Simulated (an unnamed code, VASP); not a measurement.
**Au in VASP and in the unnamed code**

The input INCAR:

```
PREC = Accurate
ENCUT = 520
EDIFF = 1E-6
ISMEAR = -1
SIGMA = 0.05
LREAL = F
LASPH = T
NELM = 80
ALGO = Normal
ISIF = 2
LWAVE = F
LCHARG = T
LDIPOL = T
IDIPOL = 3
DIPOL = 0.5 0.5 0.500
GGA = PE
LELF = T
LVHAR = T
LVACPOTAV = T
NBANDS = 36
```

Contents of KPOINTS:

```
regular mesh
0
Gamma
  12 9 1
```

POSCAR

```
Au
1.0
    2.9400990585      0.0000000000      0.0000000000
    0.0000000000      4.1579279633      0.0000000000
    0.0000000000      0.0000000000     21.8802000000
Au
5
Direct
    0.0000000000      0.0000000000      0.3656274140
    0.5000000000      0.5000000000      0.4328137068
    0.0000000000      0.0000000000      0.5000000000
    0.5000000000      0.5000000000      0.5671862932
    0.0000000000      0.0000000000      0.6343725860
```

Input for the unnamed code:

```yaml
crystal:
  lattice:
    - [2.9400990585, 0.0, 0.0]
    - [0.0, 4.1579279633, 0.0]
    - [0.0, 0.0, 21.8802]
  atoms:
    - { symbol: Au, position: [0.0, 0.0, 0.365627414] }
    - { symbol: Au, position: [0.5, 0.5, 0.4328137068] }
    - { symbol: Au, position: [0.0, 0.0, 0.5] }
    - { symbol: Au, position: [0.5, 0.5, 0.5671862932] }
    - { symbol: Au, position: [0.0, 0.0, 0.634372586] }
kpoints:
  mp_grid: { grid: [12, 9, 1] }
scf:
  occupations: { method: fermi_dirac, width: 0.05 }
hamiltonian:
  xc: pbe
  pseudopotentials: { kind: all_electron, lapw: { basis_error: 0.001 } }
output:
  forces: true
  stress: true
  eigenvalues: true
  populations: true
  dos: { projected: true, de: 0.2, e_range: [-14, 8] }
efield:
  axis: 3
  amplitude: 0
  dipole_correction: true
```

Alike in both runs: task single point; functional PBE; k mesh 12 × 9 × 1; occupations fermi-dirac, width 0.05 eV; no spin polarisation.

|  | VASP | unnamed code |
| --- | --- | --- |
| version | VASP 6.6.1 | unnamed code |
| potentials or method | VASP PAW PBE potentials, release 64 (Au), cutoff 520 eV | all-electron LAPW, scalar-relativistic |

|  | VASP | unnamed code | unnamed code less VASP |
| --- | --- | --- | --- |
| rms of the force components (eV/Å) | 0.224 | 0.224 | +0.0002 |

Atom by atom the forces differ by 0.003 eV/Å (rms over components). The unnamed code ran all-electron here, and VASP with PAW potentials.

Neither program's run includes spin-orbit coupling.

How long it took:

- unnamed code: 154 s of wall time on 2 threads of an Intel Xeon 6975P-C (Granite Rapids), started by `dft run input.yaml --threads 2 --pin off --max-ram 4096MiB --backend cpu --events-out ev --progress --plain --runs-dir out`.

Each time is that of a single run on a host shared with other jobs, which can slow it. A time includes anything else that the run computed. The unnamed code was a development build. These times show the scale of the cost.
